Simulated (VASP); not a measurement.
# CaO (Fm-3m) in VASP: a series of runs, part 2 of 2

VASP 6.6.1. Earlier steps stand in the parts before.

### Step 3. Single point, PBE

INCAR

```
ALGO     = Normal         # electronic algorithm
EDIFF    = 1E-6           # SCF threshold, eV
ENCUT    = 600            # plane-wave cutoff, eV
GGA      = PE             # functional
GGA_COMPAT= False        
ISIF     = 2              # what is computed and relaxed
ISMEAR   = 0              # smearing method
LASPH    = True           # aspherical terms in the spheres
LCHARG   = False          # write CHGCAR
LREAL    = False          # projectors in reciprocal space
LWAVE    = False          # write WAVECAR
NBANDS   = 15             # bands
NELM     = 120            # most SCF steps
PREC     = Accurate       # precision mode
SIGMA    = 0.01           # smearing width, eV
```

KPOINTS

```
k-points
0
Gamma
  8 8 8
```

POSCAR

```
CaO
1.0
    0.0000000000      2.3975473918      2.3975473918
    2.3975473918      0.0000000000      2.3975473918
    2.3975473918      2.3975473918      0.0000000000
Ca O
1 1
Direct
    0.0000000000      0.0000000000      0.0000000000
    0.5000000000      0.5000000000      0.5000000000
```

Potentials or basis: VASP PAW PBE potentials, release 64 (Ca_sv, O).

The run is started by

```sh
$ cat potpaw_PBE.64/Ca_sv/POTCAR potpaw_PBE.64/O/POTCAR > POTCAR
$ mpirun -np 1 vasp_std > vasp.out
```

OUTCAR:

```text
EDIFF = 1E-6
   ENCUT = 600
   GGA = PE
   ISIF = 2
   ISMEAR = 0
   LASPH = True
   LREAL = False
   NELM = 120
   PREC = Accurate

 ion  position               nearest neighbor table
   1  0.000  0.000  0.000-   2 2.40   2 2.40   2 2.40   2 2.40   2 2.40   2 2.40
   2  0.500  0.500  0.500-   1 2.40   1 2.40   1 2.40   1 2.40   1 2.40   1 2.40

  LATTYP: Found a face centered cubic cell.
 ALAT       =     4.7950947836

  Lattice vectors:

 A1 = (   0.0000000000,   2.3975473918,   2.3975473918)
[... 618 lines left out ...]
------------------------ aborting loop because EDIFF is reached ----------------------------------------

  FORCE on cell =-STRESS in cart. coord.  units (eV):
  Direction    XX          YY          ZZ          XY          YZ          ZX
  --------------------------------------------------------------------------------------
  -------------------------------------------------------------------------------------
  Total        0.5070309      0.5070309      0.5070309      0.0000000      0.0000000     -0.0000000
  in kB       29.4722553     29.4722553     29.4722553      0.0000000      0.0000000     -0.0000000
  external PRESSURE =      29.4722553 kB  Pullay stress =       0.0000000 kB

 VOLUME and BASIS-vectors are now :
 -----------------------------------------------------------------------------
  energy-cutoff  :      600.00
  volume of cell :       27.56
      direct lattice vectors                 reciprocal lattice vectors
     0.000000000  2.397547392  2.397547392    -0.208546451  0.208546451  0.208546451
     2.397547392  0.000000000  2.397547392     0.208546451 -0.208546451  0.208546451
     2.397547392  2.397547392  0.000000000     0.208546451  0.208546451 -0.208546451

 POSITION                                       TOTAL-FORCE (eV/Angst)
 -----------------------------------------------------------------------------------
      0.00000      0.00000      0.00000         0.000000     -0.000000     -0.000000
      2.39755      2.39755      2.39755        -0.000000      0.000000      0.000000
 -----------------------------------------------------------------------------------
    total drift:                                0.000000      0.000000      0.000000

  FREE ENERGIE OF THE ION-ELECTRON SYSTEM (eV)
  ---------------------------------------------------
  free  energy   TOTEN  =       -12.8001215056 eV

  energy  without entropy=      -12.8001215056  energy(sigma->0) =      -12.80012151
```

stdout:

```text
POSCAR found type information on POSCAR CaO
 POSCAR found :  2 types and       2 ions
 scaLAPACK will be used
 LDA part: xc-table for (Slater+PW92), standard interpolation
 POSCAR, INCAR and KPOINTS ok, starting setup
 FFT: planning ... GRIDC
 FFT: planning ... GRID_SOFT
 FFT: planning ... GRID
 WAVECAR not read
 entering main loop
```

Wall time 16 s (1 thread of Intel Xeon (Emerald Rapids), shared host); peak memory 0.16 GiB.

Results:

* Free energy: -12.8001 eV
* Pressure: 2.9 GPa
* Band gap on the k mesh: 3.63 eV (least direct gap 4.01 eV)

Levels at points of the mesh, in eV from the valence-band top:
```tsv
k point	band 4	band 5	band 6	band 7	band 8	band 9	band 10	band 11	band 12	band 13
(0.00, 0.00, 0.00)	-18.37	-15.55	0.00	0.00	0.00	4.77	6.24	6.24	6.24	7.76
(0.50, 0.00, 0.00)	-18.42	-14.32	-2.66	-1.22	-1.22	7.08	8.39	8.39	8.56	10.48
(0.50, 0.50, 0.00)	-18.60	-15.31	-1.30	-0.37	-0.37	3.63	8.10	8.93	9.58	9.58
```

### Step 4. Single point, LDA

INCAR

```
PREC = Accurate
ENCUT = 600
EDIFF = 1E-6
ISMEAR = 0
SIGMA = 0.01
LREAL = F
LASPH = T
NELM = 120
ALGO = Normal
ISIF = 2
LWAVE = F
LCHARG = F
GGA = CA
NBANDS = 15
GGA_COMPAT = F
```

KPOINTS

```
Automatic mesh
0
Gamma
  6 6 6
```

POSCAR is that of step 3.

Potentials or basis: VASP PAW LDA potentials, release 64 (Ca_sv, O).

The run is started by

```sh
$ cat potpaw_LDA.64/Ca_sv/POTCAR potpaw_LDA.64/O/POTCAR > POTCAR
$ mpirun -np 1 vasp_std > vasp.out
```

It took 8.5 s on 1 thread of Intel Xeon 8481C, shared host; peak memory 0.14 GiB.

The run converged. Its results:

- Free energy: -14.2019 eV
- Pressure: -5.6 GPa
- Band gap on the k mesh: 3.46 eV (least direct gap 3.83 eV)

Levels at points of the mesh, in eV from the valence-band top:
| k point | band 5 | band 6 | band 7 | band 8 | band 9 | band 10 | band 11 | band 12 |
| --- | --- | --- | --- | --- | --- | --- | --- | --- |
| (0.00, 0.00, 0.00) | -15.22 | 0.00 | 0.00 | 0.00 | 4.62 | 6.13 | 6.13 | 6.13 |
| (0.50, 0.00, 0.00) | -13.94 | -2.73 | -1.25 | -1.25 | 6.99 | 8.35 | 8.35 | 8.37 |
| (0.50, 0.50, 0.00) | -14.97 | -1.31 | -0.37 | -0.37 | 3.46 | 8.07 | 8.92 | 9.59 |

Caveat: the cell stands under tension. A k mesh can miss the band edges.

### Step 5. Single point, r2SCAN

POSCAR is that of step 4.

INCAR.step1

```
ALGO = Normal
EDIFF = 1E-5
ENCUT = 660
GGA = PE
GGA_COMPAT = False
ISMEAR = 0
LASPH = True
LCHARG = False
LREAL = False
LWAVE = True
NBANDS = 15
NELM = 120
PREC = Accurate
SIGMA = 0.01
```

INCAR.step2

```
ALGO = Normal
EDIFF = 1E-6
ENCUT = 660
GGA_COMPAT = False
ISIF = 2
ISMEAR = 0
ISTART = 1
LASPH = True
LCHARG = False
LMIXTAU = True
LREAL = False
LWAVE = False
METAGGA = R2SCAN
NBANDS = 15
NELM = 120
PREC = Accurate
SIGMA = 0.01
```

KPOINTS

```
k-points
0
Gamma
  6 6 6
```

Potentials or basis: VASP PAW PBE potentials, release 64 (Ca_sv, O).

The run is started by

```sh
$ cat potpaw_PBE.64/Ca_sv/POTCAR potpaw_PBE.64/O/POTCAR > POTCAR
$ cp INCAR.step1 INCAR
$ mpirun -np 1 vasp_std > vasp.out
$ cp INCAR.step2 INCAR
$ mpirun -np 1 vasp_std > vasp.out
```

Wall time 38 s (1 thread of Intel Xeon 8481C, shared host); peak memory 0.17 GiB.

The run converged. Its results:

```
Free energy            : -19.4585 eV
Pressure               : 0.9 GPa
Band gap on the k mesh : 4.19 eV (least direct gap 4.56 eV)
```

Levels at points of the mesh, in eV from the valence-band top:
```tsv
k point	band 5	band 6	band 7	band 8	band 9	band 10	band 11	band 12
(0.00, 0.00, 0.00)	-16.49	0.00	0.00	0.00	5.49	6.87	6.87	6.87
(0.50, 0.00, 0.00)	-15.18	-2.62	-1.21	-1.21	7.73	9.09	9.09	9.27
(0.50, 0.50, 0.00)	-16.27	-1.29	-0.37	-0.37	4.19	8.82	9.67	10.29
```

Caveat: the PAW data sets were made with another functional, which shifts forces and pressure a little. r2SCAN opens gaps a little over a GGA but as a rule still falls short of measured ones.

### Step 6. The runs side by side

| level | potentials or basis | k mesh | cutoff (eV) | gap on the mesh (eV) | pressure (GPa) |
| --- | --- | --- | --- | --- | --- |
| PBE | VASP PAW PBE potentials, release 64 (Ca_sv, O) | 8 × 8 × 8 | 600 | 3.63 | 2.9 |
| LDA | VASP PAW LDA potentials, release 64 (Ca_sv, O) | 6 × 6 × 6 | 600 | 3.46 | -5.6 |
| r2SCAN | VASP PAW PBE potentials, release 64 (Ca_sv, O) | 6 × 6 × 6 | 660 | 4.19 | 0.9 |

Alike in all rows: task single point; no spin polarisation; cell as given; smearing gaussian 0.01 eV.

Caveats: the cell stands under tension (at least some runs); the PAW data sets were made with another functional, which shifts forces and pressure a little (at least some runs).

Absolute energies hang on the potentials; compare differences alone.
